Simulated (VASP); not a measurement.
# CdS (F-43m) in VASP: notebook

Runs on CdS. Level: PBE. Tasks: single point.

Everything below comes from runs of VASP 6.6.1. Logs are shortened: lines on timing, memory, paths and dates and some standing lists are left out, and cuts for length are marked.

### Step 1. The cell of the first run

The structure is cubic, space group F-43m (No. 216). Conventional cell: a = 5.873 Å, b = 5.873 Å, c = 5.873 Å, α = 90.00°, β = 90.00°, γ = 90.00°. Cd (site symmetry -43m) has 4 S at 2.54 Å within 3.4 Å. S (site symmetry -43m) has 4 Cd at 2.54 Å within 3.4 Å.

### Step 2. Single point, PBE (25.33 Å³/atom)

INCAR

```
SYSTEM = CdS
PREC     = Accurate       ! precision mode
ENCUT    = 500            ! plane-wave cutoff, eV
EDIFF    = 1E-6           ! SCF threshold, eV
ISMEAR   = 0              ! smearing method
SIGMA    = 0.05           ! smearing width, eV
LREAL    = .False.        ! projectors in reciprocal space
LASPH    = .True.         ! aspherical terms in the spheres
NELM     = 120            ! most SCF steps
ALGO     = Normal         ! electronic algorithm
ISIF     = 2              ! what is computed and relaxed
LWAVE    = .False.        ! write WAVECAR
LCHARG   = .False.        ! write CHGCAR
GGA      = PE             ! functional
NBANDS   = 16             ! bands
GGA_COMPAT= .False.
```

KPOINTS

```
regular mesh
0
Gamma
  10 10 10
  0 0 0
```

POSCAR

```
CdS
1.0
    0.0000000000      2.9366599937      2.9366599937
    2.9366599937      0.0000000000      2.9366599937
    2.9366599937      2.9366599937      0.0000000000
Cd S
1 1
Direct
    0.0000000000      0.0000000000      0.0000000000
    0.7500000000      0.7500000000      0.7500000000
```

Potentials or basis: VASP PAW PBE potentials, release 64 (Cd, S).

Command:

```console
$ cat potpaw_PBE.64/Cd/POTCAR potpaw_PBE.64/S/POTCAR > POTCAR
$ mpirun -np 1 vasp_std > vasp.out
```

OUTCAR:

```text
SYSTEM = CdS
   PREC = Accurate
   ENCUT = 500
   EDIFF = 1E-6
   ISMEAR = 0
   LREAL = .False.
   LASPH = .True.
   NELM = 120
   ISIF = 2
   GGA = PE

 ion  position               nearest neighbor table
   1  0.000  0.000  0.000-   2 2.54   2 2.54   2 2.54   2 2.54
   2  0.750  0.750  0.750-   1 2.54   1 2.54   1 2.54   1 2.54

  LATTYP: Found a face centered cubic cell.
 ALAT       =     5.8733199874

  Lattice vectors:

 A1 = (   0.0000000000,   2.9366599937,   2.9366599937)
 A2 = (   2.9366599937,   0.0000000000,   2.9366599937)
 A3 = (   2.9366599937,   2.9366599937,   0.0000000000)

Analysis of symmetry for initial positions (statically):
=====================================================================
 Subroutine PRICEL returns:
 Original cell was already a primitive cell.

 Routine SETGRP: Setting up the symmetry group for a
 face centered cubic supercell.

 Subroutine GETGRP returns: Found 24 space group operations
 (whereof 24 operations were pure point group operations)
 out of a pool of 48 trial point group operations.

The static configuration has the point symmetry T_d .

Analysis of symmetry for dynamics (positions and initial velocities):
=====================================================================
 Subroutine PRICEL returns:
 Original cell was already a primitive cell.

 Routine SETGRP: Setting up the symmetry group for a
 face centered cubic supercell.

 Subroutine GETGRP returns: Found 24 space group operations
 (whereof 24 operations were pure point group operations)
 out of a pool of 48 trial point group operations.

The dynamic configuration has the point symmetry T_d .

 Subroutine INISYM returns: Found 24 space group operations
 (whereof 24 operations are pure point group operations),
 and found     1 'primitive' translations

----------------------------------------------------------------------------------------

                                     Primitive cell

  volume of cell :      50.6513

  direct lattice vectors                    reciprocal lattice vectors
     0.000000000  2.936659994  2.936659994    -0.170261454  0.170261454  0.170261454
     2.936659994  0.000000000  2.936659994     0.170261454 -0.170261454  0.170261454
     2.936659994  2.936659994  0.000000000     0.170261454  0.170261454 -0.170261454

  length of vectors
     4.153064391  4.153064391  4.153064391     0.294901489  0.294901489  0.294901489

  position of ions in fractional coordinates (direct lattice)
     0.000000000  0.000000000  0.000000000
     0.750000000  0.750000000  0.750000000

[... 77 lines left out ...]
   LREAL  =      F    real-space projection
   EDIFFG = 0.1E-04   stopping-criterion for IOM
   NSW    =      0    number of steps for IOM
   IBRION =     -1    ionic relax: 0-MD 1-quasi-New 2-CG
   NFREE  =      0    steps in history (QN), initial steepest desc. (CG)
   ISIF   =      2    stress and relaxation
   ISYM   =      2    0-nonsym 1-usesym 2-fastsym
   POTIM  = 0.5000    time-step for ionic-motion
   TEBEG  =    0.0;   TEEND  =   0.0 temperature during run
   PSTRESS=    0.0 pullay stress
   NELECT =      18.0000    total number of electrons
   NUPDOWN=      -1.0000    fix difference up-down
   EMIN   =  10.00;   EMAX   =-10.00  energy-range for DOS
   EFERMI =   0.00;   METHOD = LEGACY
   ISMEAR =     0;   SIGMA  =   0.05  broadening in eV -4-tet -1-fermi 0-gaus
   EFERMI_NEDOS =   21; number of points for ismear=-14 and -15
   IALGO  =     38    algorithm
   IMIX   =      4    mixing-type and parameters
     AMIX     =   0.40;   BMIX     =  1.00
     AMIX_MAG =   1.60;   BMIX_MAG =  1.00
  volume/ion in A,a.u.               =      25.33       170.91
  Fermi-wavevector in a.u.,A,eV,Ry     =   1.159583  2.191295 18.294853  1.344634
  Thomas-Fermi vector in A             =   2.296175
   LORBIT       =      0    0 simple, 1 ext, 2 COOP (PROOUT), +10 PAW based schemes
   GGA     = PE    functional components
   LHFCALC =     F    Hartree Fock is set to
   AEXX    =    0.0000 exact exchange contribution
   IVDW    =     0    specifies the selected vdW correction
   LEPSILON=     F    determine dielectric tensor
   LRPA    =     F    only Hartree local field effects (RPA)
 non-spin polarized calculation
 Gauss-broadening in eV      SIGMA  =   0.05
  energy-cutoff  :      500.00
  volume of cell :       50.65
 maximum number of plane-waves:      1307
   NGX = 15   NGY = 15   NGZ = 15

 number of electron      17.9999993 magnetization

 Free energy of the ion-electron system (eV)
  ---------------------------------------------------
  ext. energy  EPLUGINS =         0.00000000
  ---------------------------------------------------
  free energy    TOTEN  =        -6.13793802 eV

  energy without entropy =       -6.13793802  energy(sigma->0) =       -6.13793802

 E-fermi :   1.3577     XC(G=0):  -9.0533

 val. band max:        1.1390930516   @ k =   0.0000   0.0000   0.0000
 cond. band min:       2.2432249540   @ k =   0.0000   0.0000   0.0000
 fundamental gap:      1.1041319024
 Fermi energy:         1.3576932705

 k-point     1 :       0.0000    0.0000    0.0000
  band No.  band energies     occupation
      1     -11.1060      2.00000
      2      -6.5161      2.00000
      3      -6.5161      2.00000
      4      -6.5161      2.00000
      5      -6.0640      2.00000
      6      -6.0640      2.00000
[... 433 lines left out ...]
      3      -6.2726      2.00000
      4      -6.2332      2.00000
      5      -6.0017      2.00000
      6      -5.8772      2.00000
[... 8 lines left out ...]
     15      13.4554      0.00000
     16      15.5902      0.00000

 [... further k-points ...]

------------------------ aborting loop because EDIFF is reached ----------------------------------------

  FORCE on cell =-STRESS in cart. coord.  units (eV):
  Direction    XX          YY          ZZ          XY          YZ          ZX
  --------------------------------------------------------------------------------------
  -------------------------------------------------------------------------------------
  Total        0.5883430      0.5883430      0.5883430      0.0000000      0.0000000      0.0000000
  in kB       18.6101623     18.6101623     18.6101623      0.0000000      0.0000000      0.0000000
  external PRESSURE =      18.6101623 kB  Pullay stress =       0.0000000 kB

 VOLUME and BASIS-vectors are now :
 -----------------------------------------------------------------------------
  energy-cutoff  :      500.00
  volume of cell :       50.65
      direct lattice vectors                 reciprocal lattice vectors
     0.000000000  2.936659994  2.936659994    -0.170261454  0.170261454  0.170261454
     2.936659994  0.000000000  2.936659994     0.170261454 -0.170261454  0.170261454
     2.936659994  2.936659994  0.000000000     0.170261454  0.170261454 -0.170261454

 POSITION                                       TOTAL-FORCE (eV/Angst)
 -----------------------------------------------------------------------------------
      0.00000      0.00000      0.00000         0.000000      0.000000      0.000000
      4.40499      4.40499      4.40499        -0.000000     -0.000000     -0.000000
 -----------------------------------------------------------------------------------
    total drift:                                0.000000      0.000000      0.000000

  FREE ENERGIE OF THE ION-ELECTRON SYSTEM (eV)
  ---------------------------------------------------
  free  energy   TOTEN  =        -6.1379380240 eV

  energy  without entropy=       -6.1379380240  energy(sigma->0) =       -6.13793802
```

OSZICAR:

```text
N       E                     dE             d eps       ncg     rms          rms(c)
DAV:   1     0.108543714493E+03    0.10854E+03   -0.87562E+03  1504   0.987E+02
DAV:   2    -0.246779242563E+01   -0.11101E+03   -0.10444E+03  1848   0.254E+02
DAV:   3    -0.665878547798E+01   -0.41910E+01   -0.41829E+01  1944   0.513E+01
DAV:   4    -0.668483096276E+01   -0.26045E-01   -0.26044E-01  1824   0.393E+00
DAV:   5    -0.668518677422E+01   -0.35581E-03   -0.35581E-03  1928   0.436E-01    0.776E+00
DAV:   6    -0.615615555074E+01    0.52903E+00   -0.84727E-01  2304   0.114E+01    0.629E+00
DAV:   7    -0.613752648697E+01    0.18629E-01   -0.19147E-01  1904   0.299E+00    0.309E+00
DAV:   8    -0.613779390847E+01   -0.26742E-03   -0.17273E-02  1784   0.165E+00    0.291E-01
DAV:   9    -0.613772908512E+01    0.64823E-04   -0.19946E-03  1832   0.648E-01    0.590E-02
DAV:  10    -0.613786015392E+01   -0.13107E-03   -0.24212E-04  1888   0.154E-01    0.687E-02
DAV:  11    -0.613794524286E+01   -0.85089E-04   -0.13760E-04  1832   0.912E-02    0.244E-02
DAV:  12    -0.613793706723E+01    0.81756E-05   -0.24416E-05  1984   0.628E-02    0.992E-03
DAV:  13    -0.613793829091E+01   -0.12237E-05   -0.37642E-06  1816   0.114E-02    0.892E-03
DAV:  14    -0.613793802398E+01    0.26693E-06   -0.26269E-07  1528   0.319E-03
   1 F= -.61379380E+01 E0= -.61379380E+01  d E =-.422880E-12
```

Wall time 30 s (1 thread of Intel Xeon 8481C, shared host); peak memory 0.19 GiB.

What came out:

```yaml
Free_energy: -6.1379 eV
Pressure: 1.9 GPa
Band_gap_on_the_k_mesh: 1.10 eV
```

### Step 3. Single point, PBE (26.02 Å³/atom)

This run uses another cell than the first one, of 26.02 Å³/atom.

INCAR

```
SYSTEM = CdS
PREC = Accurate
ENCUT = 500
EDIFF = 1E-6
ISMEAR = 0
SIGMA = 0.05
LREAL = .False.
LASPH = .True.
NELM = 120
ALGO = Normal
ISIF = 2
LWAVE = .False.
LCHARG = .False.
GGA = PE
NBANDS = 16
GGA_COMPAT = .False.
```

KPOINTS

```
Automatic mesh
0
Gamma
  10 10 10
  0 0 0
```

POSCAR

```
CdS
1.0
    0.0000000000      2.9633540224      2.9633540224
    2.9633540224      0.0000000000      2.9633540224
    2.9633540224      2.9633540224      0.0000000000
Cd S
1 1
Direct
    0.0000000000      0.0000000000      0.0000000000
    0.7500000000      0.7500000000      0.7500000000
```

Potentials or basis: VASP PAW PBE potentials, release 64 (Cd, S).

Command:

```console
$ cat potpaw_PBE.64/Cd/POTCAR potpaw_PBE.64/S/POTCAR > POTCAR
$ mpirun -np 1 vasp_std > vasp.out
```

Run time: 38 s. Hardware: 1 thread of Intel Xeon 8481C, shared host; peak memory 0.19 GiB.

Results (log left out):

| Property | Result |
| --- | --- |
| Free energy | -6.1474 eV |
| Pressure | 0.3 GPa |
| Band gap on the k mesh | 1.04 eV |

Levels at points of the mesh, in eV from the valence-band top:
```tsv
k point	band 5	band 6	band 7	band 8	band 9	band 10	band 11	band 12	band 13	band 14
(0.00, 0.00, 0.00)	-7.15	-7.15	0.00	0.00	0.00	1.04	6.55	6.55	6.55	11.18
(0.50, 0.00, 0.00)	-7.12	-6.81	-4.12	-0.69	-0.69	2.94	7.01	7.01	7.33	10.94
(0.50, 0.50, 0.00)	-7.08	-6.75	-3.75	-1.72	-1.72	3.63	4.28	9.04	10.49	10.49
```

A hybrid or GW would open this gap; PBE tends to underestimate it.
